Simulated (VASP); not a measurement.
V:

```xyz
1
Lattice="2.0847 1.2036 0.8928 -2.0847 1.2036 0.8928 0.0000 -2.4071 0.8928" Properties=species:S:1:pos:R:3 pbc="T T T"
V     0.0000    0.0000    0.0000
```

```yaml
Program: VASP 6.6.1
Task: relaxation of cell and atoms
Functional: PBE
Potentials_or_basis: VASP PAW PBE potentials, release 64 (V_sv)
Cutoff: 500 eV
k_mesh: 27 × 27 × 27
Occupations: gaussian, width 0.1 eV
Spin: no spin polarisation
```

At the start: pressure 0.4 GPa; volume 13.44 Å³/atom.

**Question.** How do energy, volume and symmetry change on relaxing?

**Answer.** Over 8 steps the energy falls by 3.7 meV/atom and the volume is 13.46 Å³/atom (+0.2 %); space group R-3m (No. 166, to 0.1 Å) before, Im-3m (No. 229, to 0.1 Å).

Step by step:
```csv
step,energy change (eV),largest force (eV/Å),pressure (GPa),volume (Å³)
1,0.0000,0.0000,0.35,13.44
2,-0.0018,0.0000,-0.44,13.50
3,-0.0028,0.0000,-1.49,13.57
4,-0.0036,0.0000,-0.17,13.48
5,-0.0036,0.0000,0.26,13.45
6,-0.0036,0.0000,0.19,13.45
7,-0.0037,0.0000,0.12,13.46
8,-0.0037,0.0000,0.01,13.46
```

Final structure:
```
V
1.0
     2.11727    1.22241    0.86701
    -2.11727    1.22241    0.86701
     0.00000   -2.44482    0.86701
V
1
Direct
  0.00000 0.00000 0.00000
```

The PBE cell relaxation behind this took 17 min (wall time) on one MPI rank of virtual AMD Turin. Launch command: `mpirun -np 1 vasp_std > vasp.out`. The host was shared with other jobs, which can slow a run.
